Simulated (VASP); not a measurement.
Wanted: the native input for a VASP 6.6.1 run.

```
Task                   : single point
Functional             : r2SCAN
Potentials or basis    : VASP PAW PBE potentials, release 64 (Sc_sv, Co, O)
Cutoff                 : 520 eV
k mesh                 : 5 × 5 × 5
Occupations            : gaussian, width 0.0293 eV
Spin                   : no spin polarisation
Dipole correction      : no
Further INCAR settings : ALGO = Normal; EDIFF = 1e-07; NBANDS = 43
```

Sc3CoO4:

```
Sc Co O
1.0
     0.00000    4.47891    0.00000
     3.46731    0.00000    0.00000
     1.73366    2.23946   -6.14031
Sc Co O
3 1 4
Direct
  0.00000 0.50000 0.00000
  0.68806 0.68806 0.62388
  0.31194 0.31194 0.37612
  0.50000 0.00000 0.00000
  0.04137 0.87507 0.24986
  0.70877 0.87507 0.24986
  0.95863 0.12493 0.75014
  0.29123 0.12493 0.75014
```

These files were run (other wordings do the same):

POSCAR

```
Sc3CoO4
1.0
    0.0000000000      4.4789126100      0.0000000000
    3.4673135600      0.0000000000      0.0000000000
    1.7336567800      2.2394558000     -6.1403122400
Sc Co O
3 1 4
Direct
    0.0000000000      0.5000000000      0.0000000000
    0.6880600000      0.6880600000      0.6238800000
    0.3119400000      0.3119400000      0.3761200000
    0.5000000000      0.0000000000      0.0000000000
    0.0413700000      0.8750700000      0.2498600000
    0.7087700000      0.8750700000      0.2498600000
    0.9586300000      0.1249300000      0.7501400000
    0.2912300000      0.1249300000      0.7501400000
```

INCAR.step1

```
PREC = Accurate ; ENCUT = 520
ISMEAR = 0 ; SIGMA = 0.0293
LREAL = F ; LASPH = T
NELM = 80 ; NBANDS = 43
GGA = PE ; ALGO = Normal
EDIFF = 1E-4 ; LWAVE = T
LCHARG = F
```

INCAR.step2

```
PREC = Accurate ; ENCUT = 520
EDIFF = 1E-7 ; ISMEAR = 0
SIGMA = 0.0293 ; LREAL = F
LASPH = T ; NELM = 80
ALGO = Normal ; ISIF = 2
LWAVE = F ; LCHARG = T
METAGGA = R2SCAN ; LMIXTAU = T
LELF = T ; LVHAR = T
NBANDS = 43 ; ISTART = 1
```

KPOINTS

```
Automatic mesh
0
Gamma
  5 5 5
```

Potentials or basis: VASP PAW PBE potentials, release 64 (Sc_sv, Co, O).

Launch:

```console
$ cat potpaw_PBE.64/Sc_sv/POTCAR potpaw_PBE.64/Co/POTCAR potpaw_PBE.64/O/POTCAR > POTCAR
$ cp INCAR.step1 INCAR
$ mpirun -np 1 vasp_std > vasp.out
$ cp INCAR.step2 INCAR
$ mpirun -np 1 vasp_std > vasp.out
```

It gave:

```
Pressure               : 3.4 GPa
Largest force          : 9.206 eV/Å
Band gap on the k mesh : zero (bands 33 and 34 overlap by 0.24 eV)
```

Caveat: the k points lie up to 0.38 Å⁻¹ apart; the PAW data sets were made with another functional, which shifts forces and pressure a little; the run has no spin polarisation; semilocal functionals often make such compounds metallic where correlation or magnetic order opens a gap, which also shifts bond lengths.

Run time: 18 min on 1 thread of Intel Xeon 8259CL, on a shared host, peak memory 0.3 GiB.
